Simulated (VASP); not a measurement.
# Pd (Pm-3m) in VASP: single point with revPBE

Aim: the single point of Pd with revPBE.

All numbers are computed with VASP 6.6.1; they aren't measurements. Logs are shortened: lines on timing, memory, paths and dates and some standing lists are left out, and cuts for length are marked.

## 1. The cell of the first run

Symmetry: Pm-3m, No. 221, cubic system. Conventional cell: a = 2.636 Å, b = 2.636 Å, c = 2.636 Å, α = 90.00°, β = 90.00°, γ = 90.00°. Within 3.5 Å of Pd (site symmetry m-3m) lie 6 Pd at 2.64 Å.

This isn't the form of Pd at room conditions, which is fcc.

## 2. Single point, revPBE

Input file INCAR:

```
ALGO = Normal ; EDIFF = 1E-6
ENCUT = 500 ; GGA = RE
GGA_COMPAT = F ; ISIF = 2
ISMEAR = -1 ; LASPH = T
LCHARG = F ; LREAL = F
LWAVE = F ; NBANDS = 11
NELM = 120 ; PREC = Accurate
SIGMA = 0.1
```

Input file KPOINTS:

```
k-points
0
Gamma
  12 12 12
```

Input file POSCAR:

```
Pd
1.0
    2.6361510041      0.0000000000      0.0000000000
    0.0000000000      2.6361510041      0.0000000000
    0.0000000000      0.0000000000      2.6361510041
Pd
1
Direct
    0.0000000000      0.0000000000      0.0000000000
```

Potentials or basis: VASP PAW PBE potentials, release 64 (Pd).

Command:

```bash
cat potpaw_PBE.64/Pd/POTCAR > POTCAR
mpirun -np 1 vasp_std > vasp.out
```

OUTCAR:

```text
EDIFF = 1E-6
   ENCUT = 500
   GGA = RE
   ISIF = 2
   ISMEAR = -1
   LASPH = T
   LREAL = F
   NELM = 120
   PREC = Accurate

 ion  position               nearest neighbor table
   1  0.000  0.000  0.000-

  LATTYP: Found a simple cubic cell.
 ALAT       =     2.6361510041

  Lattice vectors:

 A1 = (   2.6361510041,   0.0000000000,   0.0000000000)
 A2 = (   0.0000000000,   2.6361510041,   0.0000000000)
 A3 = (   0.0000000000,   0.0000000000,   2.6361510041)

Analysis of symmetry for initial positions (statically):
=====================================================================
 Subroutine PRICEL returns:
 Original cell was already a primitive cell.

 Routine SETGRP: Setting up the symmetry group for a
 simple cubic supercell.

 Subroutine GETGRP returns: Found 48 space group operations
 (whereof 48 operations were pure point group operations)
 out of a pool of 48 trial point group operations.

The static configuration has the point symmetry O_h .

Analysis of symmetry for dynamics (positions and initial velocities):
=====================================================================
 Subroutine PRICEL returns:
 Original cell was already a primitive cell.

 Routine SETGRP: Setting up the symmetry group for a
 simple cubic supercell.

 Subroutine GETGRP returns: Found 48 space group operations
 (whereof 48 operations were pure point group operations)
 out of a pool of 48 trial point group operations.

The dynamic configuration has the point symmetry O_h .

 Subroutine INISYM returns: Found 48 space group operations
 (whereof 48 operations are pure point group operations),
 and found     1 'primitive' translations

----------------------------------------------------------------------------------------

                                     Primitive cell

  volume of cell :      18.3194

  direct lattice vectors                    reciprocal lattice vectors
     2.636151004  0.000000000  0.000000000     0.379340940  0.000000000  0.000000000
     0.000000000  2.636151004  0.000000000     0.000000000  0.379340940  0.000000000
     0.000000000  0.000000000  2.636151004     0.000000000  0.000000000  0.379340940

  length of vectors
     2.636151004  2.636151004  2.636151004     0.379340940  0.379340940  0.379340940

  position of ions in fractional coordinates (direct lattice)
     0.000000000  0.000000000  0.000000000

  ion indices of the primitive-cell ions
   primitive index   ion index
                 1           1

----------------------------------------------------------------------------------------

 KPOINTS: k-points

Automatic generation of k-mesh.
 Grid dimensions read from file:
 generate k-points for:   12   12   12

 Generating k-lattice:

  Cartesian coordinates                     Fractional coordinates (reciprocal lattice)
     0.031611745  0.000000000  0.000000000     0.083333333  0.000000000  0.000000000
     0.000000000  0.031611745  0.000000000     0.000000000  0.083333333  0.000000000
     0.000000000  0.000000000  0.031611745     0.000000000  0.000000000  0.083333333

  Length of vectors
     0.031611745  0.031611745  0.031611745

  Shift w.r.t. Gamma in fractional coordinates (k-lattice)
     0.000000000  0.000000000  0.000000000

 Subroutine IBZKPT returns following result:
 ===========================================

 Found     84 irreducible k-points:

 Following reciprocal coordinates:
            Coordinates               Weight
  0.000000  0.000000  0.000000      1.000000
  0.083333  0.000000  0.000000      6.000000
  0.166667  0.000000  0.000000      6.000000
  0.250000  0.000000  0.000000      6.000000
  0.333333  0.000000  0.000000      6.000000
  0.416667  0.000000  0.000000      6.000000
[... 16 lines left out ...]
  0.333333  0.333333  0.000000     12.000000
  0.416667  0.333333  0.000000     24.000000
 [... further k-points ...]
   k-points           NKPTS =     84   k-points in BZ     NKDIM =     84   number of bands    NBANDS=     11
   number of dos      NEDOS =    301   number of ions     NIONS =      1
   total plane-waves  NPLWV =   8000
   dimension x,y,z NGX =    20 NGY =   20 NGZ =   20
   dimension x,y,z NGXF=    40 NGYF=   40 NGZF=   40
   ions per type =               1
   NGX,Y,Z   is equivalent  to a cutoff of  12.61, 12.61, 12.61 a.u.
   NGXF,Y,Z  is equivalent  to a cutoff of  25.23, 25.23, 25.23 a.u.
 SYSTEM =  unknown system
   PREC   = accura    normal or accurate (medium, high low for compatibility)
   ISTART =      0    job   : 0-new  1-cont  2-samecut
   ICHARG =      2    charge: 1-file 2-atom 10-const
   ISPIN  =      1    spin polarized calculation?
   LNONCOLLINEAR =      F non collinear calculations
   LSORBIT =      F    spin-orbit coupling
   LASPH  =      T    aspherical Exc in radial PAW
   ENCUT  =  500.0 eV  36.75 Ry    6.06 a.u.   4.81  4.81  4.81*2*pi/ulx,y,z
   NELM   =    120;   NELMIN=  2; NELMDL= -5     # of ELM steps
   EDIFF  = 0.1E-05   stopping-criterion for ELM
   LREAL  =      F    real-space projection
   EDIFFG = 0.1E-04   stopping-criterion for IOM
   NSW    =      0    number of steps for IOM
   IBRION =     -1    ionic relax: 0-MD 1-quasi-New 2-CG
   NFREE  =      0    steps in history (QN), initial steepest desc. (CG)
   ISIF   =      2    stress and relaxation
   ISYM   =      2    0-nonsym 1-usesym 2-fastsym
   POTIM  = 0.5000    time-step for ionic-motion
   TEBEG  =    0.0;   TEEND  =   0.0 temperature during run
   PSTRESS=    0.0 pullay stress
   NELECT =      10.0000    total number of electrons
   NUPDOWN=      -1.0000    fix difference up-down
   EMIN   =  10.00;   EMAX   =-10.00  energy-range for DOS
   EFERMI =   0.00;   METHOD = LEGACY
   ISMEAR =    -1;   SIGMA  =   0.10  broadening in eV -4-tet -1-fermi 0-gaus
   EFERMI_NEDOS =   21; number of points for ismear=-14 and -15
   IALGO  =     38    algorithm
   IMIX   =      4    mixing-type and parameters
     AMIX     =   0.40;   BMIX     =  1.00
     AMIX_MAG =   1.60;   BMIX_MAG =  1.00
  volume/ion in A,a.u.               =      18.32       123.63
  Fermi-wavevector in a.u.,A,eV,Ry     =   1.337944  2.528347 24.355703  1.790094
  Thomas-Fermi vector in A             =   2.466453
   LORBIT       =      0    0 simple, 1 ext, 2 COOP (PROOUT), +10 PAW based schemes
   GGA     = RE    functional components
   LHFCALC =     F    Hartree Fock is set to
   AEXX    =    0.0000 exact exchange contribution
   IVDW    =     0    specifies the selected vdW correction
   LEPSILON=     F    determine dielectric tensor
   LRPA    =     F    only Hartree local field effects (RPA)
 non-spin polarized calculation
  energy-cutoff  :      500.00
  volume of cell :       18.32
 maximum number of plane-waves:       480
 NGX is ok and might be reduce to    20

 number of electron      10.0000000 magnetization

 Free energy of the ion-electron system (eV)
  ---------------------------------------------------
  ext. energy  EPLUGINS =         0.00000000
  ---------------------------------------------------
  free energy    TOTEN  =        -4.29412099 eV

  energy without entropy =       -4.24842118  energy(sigma->0) =       -4.27127108

 E-fermi :   6.8976     XC(G=0): -11.6526

 val. band max:        6.8853584220   @ k =   0.0833   0.0000   0.0000
 cond. band min:       6.9033471703   @ k =   0.4167   0.0833   0.0000
 fundamental gap:      0.0179887483
 Fermi energy:         6.8976043051

 k-point     1 :       0.0000    0.0000    0.0000
  band No.  band energies     occupation
      1       1.1793      2.00000
      2       2.6153      2.00000
      3       2.6153      2.00000
      4       6.8764      1.10549
      5       6.8764      1.10549
      6       6.8764      1.10549
      7      23.1641      0.00000
      8      23.1641      0.00000
      9      23.1641      0.00000
     10      29.2739      0.00000
     11      29.2927      0.00000

 k-point     2 :       0.0833    0.0000    0.0000
  band No.  band energies     occupation
      1       1.3520      2.00000
      2       2.6437      2.00000
      3       2.7520      2.00000
      4       6.7653      1.57928
      5       6.7653      1.57928
      6       6.8854      1.06115
      7      21.7929      0.00000
      8      23.4494      0.00000
      9      23.4494      0.00000
     10      28.8892      0.00000
     11      29.3454      0.00000

 k-point     3 :       0.1667    0.0000    0.0000
  band No.  band energies     occupation
      1       1.7961      2.00000
      2       2.7223      2.00000
      3       3.2038      2.00000
      4       6.4741      1.97146
      5       6.4741      1.97146
      6       6.9098      0.93887
      7      19.3132      0.00000
      8      24.2543      0.00000
      9      24.2543      0.00000
     10      27.9596      0.00000
     11      29.2694      0.00000

 k-point     4 :       0.2500    0.0000    0.0000
  band No.  band energies     occupation
      1       2.3186      2.00000
      2       2.8320      2.00000
      3       4.0640      2.00000
      4       6.1017      1.99930
      5       6.1017      1.99930
      6       6.9435      0.77453
      7      16.7913      0.00000
      8      25.4513      0.00000
      9      25.4513      0.00000
     10      26.8817      0.00000
     11      29.0327      0.00000
[... 239 lines left out ...]
 k-point    22 :       0.5000    0.2500    0.0000
  band No.  band energies     occupation
      1       3.3783      2.00000
      2       3.4811      2.00000
      3       5.1567      2.00000
      4       5.5606      2.00000
      5       6.3170      1.99400
      6      10.0497      0.00000
      7      11.7934      0.00000
      8      22.4198      0.00000
      9      23.0160      0.00000
     10      27.7680      0.00000
     11      32.3033      0.00000

 k-point    23 :       0.3333    0.3333    0.0000
  band No.  band energies     occupation
      1       3.2247      2.00000
      2       3.4203      2.00000
      3       5.7786      1.99997
      4       5.8971      1.99991
      5       5.9768      1.99980
      6       7.9969      0.00003
      7      15.3403      0.00000
      8      18.7498      0.00000
      9      24.3252      0.00000
     10      29.0072      0.00000
     11      30.4353      0.00000

 k-point    24 :       0.4167    0.3333    0.0000
  band No.  band energies     occupation
      1       3.0062      2.00000
      2       3.4823      2.00000
      3       5.7079      1.99999
      4       5.9843      1.99978
      5       6.2684      1.99630
      6       9.5465      0.00000
      7      13.6801      0.00000
      8      19.3576      0.00000
      9      22.4571      0.00000
     10      28.8737      0.00000
     11      31.4845      0.00000

 [... further k-points ...]
[... 5 lines left out ...]
  --------------------------------------------------------------------------------------
  -------------------------------------------------------------------------------------
  Total       -0.0257301     -0.0257301     -0.0257301      0.0000000     -0.0000000      0.0000000
  in kB       -2.2503044     -2.2503044     -2.2503044      0.0000000     -0.0000000      0.0000000
  external PRESSURE =      -2.2503044 kB  Pullay stress =       0.0000000 kB

 VOLUME and BASIS-vectors are now :
 -----------------------------------------------------------------------------
  energy-cutoff  :      500.00
  volume of cell :       18.32
      direct lattice vectors                 reciprocal lattice vectors
     2.636151004  0.000000000  0.000000000     0.379340940  0.000000000  0.000000000
     0.000000000  2.636151004  0.000000000     0.000000000  0.379340940  0.000000000
     0.000000000  0.000000000  2.636151004     0.000000000  0.000000000  0.379340940

 POSITION                                       TOTAL-FORCE (eV/Angst)
 -----------------------------------------------------------------------------------
      0.00000      0.00000      0.00000         0.000000      0.000000      0.000000
 -----------------------------------------------------------------------------------
    total drift:                                0.000000      0.000000      0.000000

  FREE ENERGIE OF THE ION-ELECTRON SYSTEM (eV)
  ---------------------------------------------------
  free  energy   TOTEN  =        -4.2941209912 eV

  energy  without entropy=       -4.2484211785  energy(sigma->0) =       -4.27127108
```

It took 11 s on 1 thread of Intel Xeon (Emerald Rapids), shared host; peak memory 0.13 GiB.

What came out:

- Free energy: -4.2941 eV
- Pressure: -0.2 GPa
- Band gap on the k mesh: zero (bands 5 and 6 overlap by 1.78 eV)

Caveat: the PAW data sets were made with another functional, which shifts forces and pressure a little.
